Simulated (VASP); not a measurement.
# WS2 in VASP: a series of runs

Runs on WS2. Level: PBE+D3(BJ). Tasks: relaxation of the atoms, single point.

All numbers are computed with VASP 6.6.1; they aren't measurements. Logs are shortened: lines on timing, memory, paths and dates and some standing lists are left out, and cuts for length are marked.

**1. The cell of the first run**

The cell holds a slab with vacuum, 12 atoms: a = 6.314 Å, b = 6.314 Å, c = 19.145 Å, α = 90.00°, β = 90.00°, γ = 120.00°.

**2. Relaxation of the atoms, PBE+D3(BJ)**

The input, INCAR:

```
PREC     = Accurate       # precision mode
ENCUT    = 520            # plane-wave cutoff, eV
EDIFF    = 1E-7           # SCF threshold, eV
ISMEAR   = 0              # smearing method
SIGMA    = 0.05           # smearing width, eV
LREAL    = False          # projectors in reciprocal space
LASPH    = True           # aspherical terms in the spheres
NELM     = 80             # most SCF steps
ALGO     = Normal         # electronic algorithm
ISIF     = 2              # what is computed and relaxed
LWAVE    = False          # write WAVECAR
LCHARG   = False          # write CHGCAR
LDIPOL   = True         
IDIPOL   = 3            
DIPOL    = 0.5 0.5 0.500
GGA      = PE             # functional
IVDW     = 12             # dispersion correction
IBRION   = 2              # ionic algorithm
NSW      = 90             # ionic steps
EDIFFG   = -0.03          # ionic threshold
KPAR     = 2            
NCORE    = 2
```

The input, KPOINTS:

```
Automatic mesh
0
Gamma
  3 3 1
```

The input, POSCAR:

```
WS2
1.0
    6.3144062686      0.0000000000      0.0000000000
   -3.1572031343      5.4684362384      0.0000000000
    0.0000000000      0.0000000000     19.1452666289
S W
8 4
Selective dynamics
Direct
    0.6666666667      0.3333333333      0.4178578525  F F F
    0.6666666667      0.8333333333      0.4178578525  F F F
    0.1666666667      0.3333333333      0.4178578525  F F F
    0.1666666667      0.8333333333      0.4178578525  F F F
    0.6666666667      0.3333333333      0.5821421475  T T T
    0.6666666667      0.8333333333      0.5821421475  T T T
    0.1666666667      0.3333333333      0.5821421475  T T T
    0.1666666667      0.8333333333      0.5821421475  T T T
    0.3333333333      0.1666666667      0.5000316756  T T T
    0.3333333333      0.6666666667      0.5000316756  T T T
    0.8333333333      0.1666666667      0.5000316756  T T T
    0.8333333333      0.6666666667      0.5000316756  T T T
```

Potentials or basis: VASP PAW PBE potentials, release 64 (S, W_sv).

The run is started by

```console
> cat potpaw_PBE.64/S/POTCAR potpaw_PBE.64/W_sv/POTCAR > POTCAR
> mpirun -np 4 vasp_std > vasp.out
```

OUTCAR:

```text
PREC = Accurate
   ENCUT = 520
   EDIFF = 1E-7
   ISMEAR = 0
   LREAL = False
   LASPH = True
   NELM = 80
   ISIF = 2
   GGA = PE
   IVDW = 12
   IBRION = 2
   NSW = 90
   EDIFFG = -0.03
 IVDW          = 12

 ion  position               nearest neighbor table
   1  0.667  0.333  0.418-  11 2.41  12 2.41   9 2.41
   2  0.667  0.833  0.418-  12 2.41  11 2.41  10 2.41
   3  0.167  0.333  0.418-   9 2.41  10 2.41  11 2.41
   4  0.167  0.833  0.418-  10 2.41   9 2.41  12 2.41
   5  0.667  0.333  0.582-  11 2.41  12 2.41   9 2.41
   6  0.667  0.833  0.582-  12 2.41  11 2.41  10 2.41
   7  0.167  0.333  0.582-   9 2.41  10 2.41  11 2.41
   8  0.167  0.833  0.582-  10 2.41   9 2.41  12 2.41
   9  0.333  0.167  0.500-   7 2.41   8 2.41   5 2.41   3 2.41   4 2.41   1 2.41  10 3.16  12 3.16
                            10 3.16  12 3.16  11 3.16  11 3.16
  10  0.333  0.667  0.500-   8 2.41   7 2.41   6 2.41   4 2.41   3 2.41   2 2.41   9 3.16  11 3.16
                             9 3.16  11 3.16  12 3.16  12 3.16
  11  0.833  0.167  0.500-   5 2.41   6 2.41   7 2.41   1 2.41   2 2.41   3 2.41  10 3.16  12 3.16
                            12 3.16  10 3.16   9 3.16   9 3.16
  12  0.833  0.667  0.500-   6 2.41   5 2.41   8 2.41   2 2.41   1 2.41   4 2.41   9 3.16  11 3.16
                            11 3.16   9 3.16  10 3.16  10 3.16
[... 7 lines left out ...]
 A1 = (   6.3144062686,   0.0000000000,   0.0000000000)
 A2 = (  -3.1572031343,   5.4684362384,   0.0000000000)
 A3 = (   0.0000000000,   0.0000000000,  19.1452666289)

Analysis of symmetry for initial positions (statically):
=====================================================================
 Subroutine PRICEL returns following result:

  LATTYP: Found a hexagonal cell.
 ALAT       =     3.1572031343
 C/A-ratio  =     6.0639958262
[... 12 lines left out ...]
 Subroutine GETGRP returns: Found  6 space group operations
 (whereof  6 operations were pure point group operations)
 out of a pool of 24 trial point group operations.

The static configuration has the point symmetry C_3v.

Analysis of symmetry for dynamics (positions and initial velocities):
=====================================================================
 Subroutine PRICEL returns following result:

  LATTYP: Found a hexagonal cell.
 ALAT       =     3.1572031343
 C/A-ratio  =     6.0639958262
[... 12 lines left out ...]
 Subroutine GETGRP returns: Found  6 space group operations
 (whereof  6 operations were pure point group operations)
 out of a pool of 24 trial point group operations.

The dynamic configuration has the point symmetry C_3v.

Analysis of constrained symmetry for selective dynamics:
=====================================================================
 Subroutine PRICEL returns following result:

  LATTYP: Found a hexagonal cell.
 ALAT       =     3.1572031343
 C/A-ratio  =     6.0639958262
[... 109 lines left out ...]
   EMIN   =  10.00;   EMAX   =-10.00  energy-range for DOS
   EFERMI =   0.00;   METHOD = LEGACY
   ISMEAR =     0;   SIGMA  =   0.05  broadening in eV -4-tet -1-fermi 0-gaus
   EFERMI_NEDOS =   21; number of points for ismear=-14 and -15
   IALGO  =     38    algorithm
   IMIX   =      4    mixing-type and parameters
     AMIX     =   0.40;   BMIX     =  1.00
     AMIX_MAG =   1.60;   BMIX_MAG =  1.00
  volume/ion in A,a.u.               =      55.09       371.77
  Fermi-wavevector in a.u.,A,eV,Ry     =   0.883758  1.670061 10.626545  0.781029
  Thomas-Fermi vector in A             =   2.004568
   LORBIT       =      0    0 simple, 1 ext, 2 COOP (PROOUT), +10 PAW based schemes
   GGA     = PE    functional components
   LHFCALC =     F    Hartree Fock is set to
   AEXX    =    0.0000 exact exchange contribution
   IVDW    =    12    specifies the selected vdW correction
   LEPSILON=     F    determine dielectric tensor
   LRPA    =     F    only Hartree local field effects (RPA)
 conjugate gradient relaxation of ions
 non-spin polarized calculation
 Gauss-broadening in eV      SIGMA  =   0.05
  energy-cutoff  :      520.00
  volume of cell :      661.08
 maximum number of plane-waves:     17861
 NGX is ok and might be reduce to    48
   NGX = 23   NGY = 23   NGZ = 71

--------------------------------------- Ionic step        1  -------------------------------------------

 number of electron     103.9999982 magnetization

 Free energy of the ion-electron system (eV)
  ---------------------------------------------------
  ext. energy  EPLUGINS =         0.00000000
  ---------------------------------------------------
  free energy    TOTEN  =       -94.64369501 eV

  energy without entropy =      -94.64369501  energy(sigma->0) =      -94.64369501

------------------------ aborting loop because EDIFF is reached ----------------------------------------

 Edisp (eV)   -3.73331

 E8    (eV) :    -1.6775
[... 135 lines left out ...]
  FREE ENERGIE OF THE ION-ELECTRON SYSTEM (eV)
  ---------------------------------------------------
  free  energy   TOTEN  =       -98.3778573409 eV

  energy  without entropy=      -98.3778573409  energy(sigma->0) =      -98.37785734

 dipolmoment           0.000000      0.000000     -0.000349 electrons x Angstroem

--------------------------------------- Ionic step        4  -------------------------------------------

 number of electron     103.9999982 magnetization

 dipolmoment           0.000000      0.000000      0.000046 electrons x Angstroem

 Free energy of the ion-electron system (eV)
  ---------------------------------------------------
  ext. energy  EPLUGINS =         0.00000000
  ---------------------------------------------------
  free energy    TOTEN  =       -94.64812907 eV

  energy without entropy =      -94.64812907  energy(sigma->0) =      -94.64812907

 E-fermi :  -1.1682     XC(G=0):  -4.0639

 val. band max:       -1.6238636427   @ k =   0.3333   0.3333   0.0000
 cond. band min:       0.3067099186   @ k =   0.3333   0.3333   0.0000
 fundamental gap:      1.9305735613
 Fermi energy:        -1.1682308629

 k-point     1 :       0.0000    0.0000    0.0000
  band No.  band energies     occupation
      1     -75.6279      2.00000
      2     -75.6092      2.00000
      3     -75.6092      2.00000
      4     -75.6092      2.00000
      5     -40.0629      2.00000
      6     -40.0629      2.00000
[... 184 lines left out ...]
     61       1.4059      0.00000
     62       1.4059      0.00000

------------------------ aborting loop because EDIFF is reached ----------------------------------------

 vacuum level on the upper side and lower side of the slab       (xc-potential included)        -0.063        -0.007

 Edisp (eV)   -3.73044

 E8    (eV) :    -1.6762

  FORCE on cell =-STRESS in cart. coord.  units (eV):
  Direction    XX          YY          ZZ          XY          YZ          ZX
  --------------------------------------------------------------------------------------
  -------------------------------------------------------------------------------------
  Total       0.31058     0.31058     0.11213     0.00000     0.00000    -0.00000
  in kB       0.75271     0.75271     0.27175     0.00000     0.00000    -0.00000
  external pressure =        0.59 kB  Pullay stress =        0.00 kB
[... 27 lines left out ...]
  FREE ENERGIE OF THE ION-ELECTRON SYSTEM (eV)
  ---------------------------------------------------
  free  energy   TOTEN  =       -98.3785658417 eV

  energy  without entropy=      -98.3785658417  energy(sigma->0) =      -98.37856584

 reached required accuracy - stopping structural energy minimisation

 vacuum level on the upper side and lower side of the slab         3.962         4.018
```

OSZICAR:

```text
N       E                     dE             d eps       ncg     rms          rms(c)
DAV:   1     0.991504039355E+03    0.99150E+03   -0.52686E+04   460   0.138E+03
DAV:   2    -0.455554257190E+01   -0.99606E+03   -0.98250E+03   494   0.333E+02
DAV:   3    -0.972830630849E+02   -0.92728E+02   -0.92137E+02   442   0.100E+02
[... 45 lines left out ...]
DAV:   4    -0.946481295133E+02   -0.21334E-05   -0.11015E-04   482   0.389E-02    0.346E-02
DAV:   5    -0.946481305144E+02   -0.10011E-05   -0.35118E-05   482   0.281E-02    0.159E-02
DAV:   6    -0.946481290506E+02    0.14638E-05   -0.12574E-05   492   0.189E-02    0.429E-03
DAV:   7    -0.946481290395E+02    0.11049E-07   -0.17088E-06   424   0.608E-03    0.566E-03
DAV:   8    -0.946481290714E+02   -0.31896E-07   -0.31432E-07   312   0.199E-03
   4 F= -.98378566E+02 E0= -.98378566E+02  d E =-.708501E-03
```

CONTCAR:

```text
WS2
   1.00000000000000
     6.3144062686000000    0.0000000000000000    0.0000000000000000
    -3.1572031343000000    5.4684362383999998    0.0000000000000000
     0.0000000000000000    0.0000000000000000   19.1452666289000000
  S               W
     8     4
Selective dynamics
Direct
[... 14 lines left out ...]
  0.00000000E+00  0.00000000E+00  0.00000000E+00
  0.00000000E+00  0.00000000E+00  0.00000000E+00
  0.00000000E+00  0.00000000E+00  0.00000000E+00
  0.00000000E+00  0.00000000E+00  0.00000000E+00
  0.00000000E+00  0.00000000E+00  0.00000000E+00
  0.00000000E+00  0.00000000E+00  0.00000000E+00
  0.00000000E+00  0.00000000E+00  0.00000000E+00
  0.00000000E+00  0.00000000E+00  0.00000000E+00
  0.00000000E+00  0.00000000E+00  0.00000000E+00
  0.00000000E+00  0.00000000E+00  0.00000000E+00
  0.00000000E+00  0.00000000E+00  0.00000000E+00
```

Wall time 2.7 min (4 MPI ranks of Intel Xeon Platinum 8488C (Sapphire Rapids), shared host); peak memory 0.49 GiB.

Results:

```
Free energy                : -98.3786 eV
Energy gained by relaxing  : 0.1 meV/atom
Ionic steps                : 4
Band gap on the k mesh     : 1.93 eV
Dispersion energy per atom : -0.311 eV
```

Step by step:
| step | energy change (eV) | largest force on free atoms (eV/Å) | pressure (GPa) |
| --- | --- | --- | --- |
| 1 | 0.0000 | 0.1019 | 0.18 |
| 2 | -0.0008 | 0.0926 | 0.10 |
| 3 | -0.0008 | 0.0727 | 0.11 |
| 4 | -0.0016 | 0.0275 | 0.06 |

Final structure:
```
S W
1.0
     6.31441    0.00000    0.00000
    -3.15720    5.46844    0.00000
     0.00000    0.00000   19.14527
S W
8 4
Cartesian
  3.1572 1.8228 8.0000
  1.5786 4.5570 8.0000
  0.0000 1.8228 8.0000
  -1.5786 4.5570 8.0000
  3.1572 1.8228 11.1524
  1.5786 4.5570 11.1524
  0.0000 1.8228 11.1524
  -1.5786 4.5570 11.1524
  1.5786 0.9114 9.5754
  0.0000 3.6456 9.5754
  4.7358 0.9114 9.5754
  3.1572 3.6456 9.5754
```

Caveat: spin-orbit coupling is left out, which moves the levels of the heavy elements.

**3. Single point, PBE+D3(BJ)**

The input, INCAR:

```
ALGO = Normal
DIPOL = 0.5 0.5 0.402
EDIFF = 1E-6
ENCUT = 520
GGA = PE
IDIPOL = 3
ISIF = 2
ISMEAR = 0
IVDW = 12
LASPH = T
LCHARG = T
LDIPOL = T
LELF = T
LREAL = Auto
LVACPOTAV = T
LVHAR = T
LWAVE = F
NBANDS = 136
NCORE = 4
NELM = 80
PREC = Accurate
SIGMA = 0.05
```

The input, KPOINTS:

```
k-points
0
Gamma
  2 2 1
```

The input, POSCAR:

```
WS2
1.0
    9.4716094029      0.0000000000      0.0000000000
   -4.7358047015      8.2026543577      0.0000000000
    0.0000000000      0.0000000000     23.8473666289
S W
18 9
Direct
    0.4444444444      0.2222222222      0.3354668095
    0.4444444444      0.5555555556      0.3354668095
    0.4444444444      0.8888888889      0.3354668095
    0.7777777778      0.2222222222      0.3354668095
    0.7777777778      0.5555555556      0.3354668095
    0.7777777778      0.8888888889      0.3354668095
    0.1111111111      0.2222222222      0.3354668095
    0.1111111111      0.5555555556      0.3354668095
    0.1111111111      0.8888888889      0.3354668095
    0.4444237729      0.2223560370      0.4675580487
    0.4444773280      0.5555507335      0.4677544808
    0.4444464709      0.8888065171      0.4675975791
    0.7778380574      0.2222445407      0.4676923938
    0.7777395564      0.5555454606      0.4677687757
    0.7777424778      0.8888777689      0.4677656437
    0.1111427520      0.2221915916      0.4677694063
    0.1111160676      0.5556058628      0.4677667396
    0.1111076251      0.8888896757      0.4676972427
    0.2221564315      0.1111029104      0.4015772263
    0.2222140805      0.4444444502      0.4016229389
    0.2221831447      0.7777353546      0.4015850234
    0.5555736448      0.1111335737      0.4015639577
    0.5556160933      0.4445401449      0.4015748378
    0.5555849424      0.7777312818      0.4015863941
    0.8889121072      0.1110840805      0.4016130172
    0.8888819213      0.4444839829      0.4016136539
    0.8888602016      0.7777650083      0.4016137541
```

Potentials or basis: VASP PAW PBE potentials, release 64 (S, W_sv).

The run is started by

```console
> cat potpaw_PBE.64/S/POTCAR potpaw_PBE.64/W_sv/POTCAR > POTCAR
> mpirun -np 4 vasp_std > vasp.out
```

OUTCAR:

```text
EDIFF = 1E-6
   ENCUT = 520
   GGA = PE
   ISIF = 2
   ISMEAR = 0
   IVDW = 12
   LASPH = T
   LREAL = Auto
   NELM = 80
   PREC = Accurate
 IVDW          = 12

 ion  position               nearest neighbor table
   1  0.444  0.222  0.335-  22 2.41  19 2.41  23 2.41
   2  0.444  0.556  0.335-  23 2.41  24 2.41  20 2.41
   3  0.444  0.889  0.335-  22 2.41  21 2.41  24 2.41
   4  0.778  0.222  0.335-  22 2.41  26 2.41  25 2.41
   5  0.778  0.556  0.335-  23 2.41  26 2.41  27 2.41
   6  0.778  0.889  0.335-  24 2.41  25 2.41  27 2.41
[... 10 lines left out ...]
  17  0.111  0.556  0.468-  21 2.41  26 2.41  20 2.41
[... 5 lines left out ...]
  21  0.222  0.778  0.402-  12 2.41   8 2.41  18 2.41   9 2.41   3 2.41  17 2.41  26 3.16  20 3.16
                            27 3.16  19 3.16  22 3.16  24 3.16
  22  0.556  0.111  0.402-  10 2.41  12 2.41   4 2.41   1 2.41   3 2.41  13 2.41  26 3.16  25 3.16
                            23 3.16  21 3.16  19 3.16  24 3.16
  23  0.556  0.445  0.402-  10 2.41   5 2.41   2 2.41   1 2.41  11 2.41  14 2.41  24 3.16  27 3.16
                            26 3.16  20 3.16  22 3.16  19 3.16
  24  0.556  0.778  0.402-  12 2.41   2 2.41   6 2.41   3 2.41  11 2.41  15 2.41  23 3.16  27 3.16
                            20 3.16  25 3.16  21 3.16  22 3.16
  25  0.889  0.111  0.402-  13 2.41   6 2.41   7 2.41  15 2.41  16 2.41   4 2.41  19 3.16  27 3.16
                            20 3.16  24 3.16  22 3.16  26 3.16
[... 760 lines left out ...]
 vacuum level on the upper side and lower side of the slab       (xc-potential included)        -0.125        -0.121

 Edisp (eV)   -8.38312

 E8    (eV) :    -3.7705

  FORCE on cell =-STRESS in cart. coord.  units (eV):
  Direction    XX          YY          ZZ          XY          YZ          ZX
  --------------------------------------------------------------------------------------
  -------------------------------------------------------------------------------------
  Total       0.58678     0.59006    -0.05355    -0.00196    -0.00973    -0.00055
  in kB       0.50742     0.51026    -0.04631    -0.00169    -0.00841    -0.00048
  external pressure =        0.32 kB  Pullay stress =        0.00 kB

 VOLUME and BASIS-vectors are now :
 -----------------------------------------------------------------------------
  energy-cutoff  :      520.00
  volume of cell :     1852.76
      direct lattice vectors                 reciprocal lattice vectors
     9.471609403  0.000000000  0.000000000     0.105578678  0.060955878  0.000000000
    -4.735804702  8.202654358  0.000000000     0.000000000  0.121911756  0.000000000
     0.000000000  0.000000000 23.847366629     0.000000000  0.000000000  0.041933351

 POSITION                                       TOTAL-FORCE (eV/Angst)
 -----------------------------------------------------------------------------------
      3.15720      1.82281      8.00000        -0.003506      0.003998     -0.015872
      1.57860      4.55703      8.00000        -0.003161     -0.003848     -0.005913
     -0.00000      7.29125      8.00000         0.001860     -0.001094     -0.011328
      6.31441      1.82281      8.00000         0.006710      0.003985     -0.003309
      4.73580      4.55703      8.00000         0.004433      0.004602     -0.005942
      3.15720      7.29125      8.00000         0.005929      0.002015      0.000053
[... 19 lines left out ...]
      6.31415      3.64595      9.57743         0.007587      0.000346     -0.007317
      4.73559      6.37974      9.57743        -0.000787     -0.000596     -0.005472
 -----------------------------------------------------------------------------------
    total drift:                               -0.000209      0.000535      0.001586

  FREE ENERGIE OF THE ION-ELECTRON SYSTEM (eV)
  ---------------------------------------------------
  free  energy   TOTEN  =      -221.3498620526 eV

  energy  without entropy=     -221.3498620526  energy(sigma->0) =     -221.34986205

 vacuum level on the upper side and lower side of the slab         3.231         3.231
```

stdout:

```text
POSCAR found type information on POSCAR S W
 POSCAR found :  2 types and      27 ions
 scaLAPACK will be used
 LDA part: xc-table for (Slater+PW92), standard interpolation
 POSCAR, INCAR and KPOINTS ok, starting setup
 FFT: planning ... GRIDC
 FFT: planning ... GRID_SOFT
 FFT: planning ... GRID
 WAVECAR not read
 entering main loop
```

Wall time 29 min (4 MPI ranks of Oxide Virtual Turin-like, shared host); peak memory 0.59 GiB.

Results:

| Property | Result |
| --- | --- |
| Free energy | -221.3499 eV |
| Largest force | 0.059 eV/Å |
| Band gap on the k mesh | 1.93 eV |
| Dispersion energy per atom | -0.310 eV |
| Ionisation potential of the upper face | 5.65 eV |

Forces in eV/Å, atoms in the order of the input:
```
S   -0.004  0.004 -0.016
S   -0.003 -0.004 -0.006
S    0.002 -0.001 -0.011
S    0.007  0.004 -0.003
S    0.004  0.005 -0.006
S    0.006  0.002  0.000
S   -0.005  0.002  0.001
S   -0.003 -0.007  0.001
S   -0.007 -0.003 -0.004
S    0.012 -0.012  0.056
S   -0.002  0.001 -0.005
S   -0.005  0.011  0.041
S   -0.011 -0.003  0.017
S    0.001 -0.001 -0.005
S    0.005  0.001 -0.007
S   -0.003 -0.002 -0.007
S    0.001 -0.003 -0.006
S    0.000  0.003  0.013
W   -0.001 -0.001 -0.008
W    0.001 -0.002 -0.003
W   -0.003  0.000 -0.007
W    0.007 -0.001 -0.007
W   -0.005  0.002 -0.004
W    0.001  0.001 -0.004
W   -0.001  0.003 -0.007
W    0.008  0.000 -0.007
W   -0.001 -0.001 -0.005
```

Caveat: spin-orbit coupling is left out, which moves the levels of the heavy elements.

(Continued in part 2 of 2.)
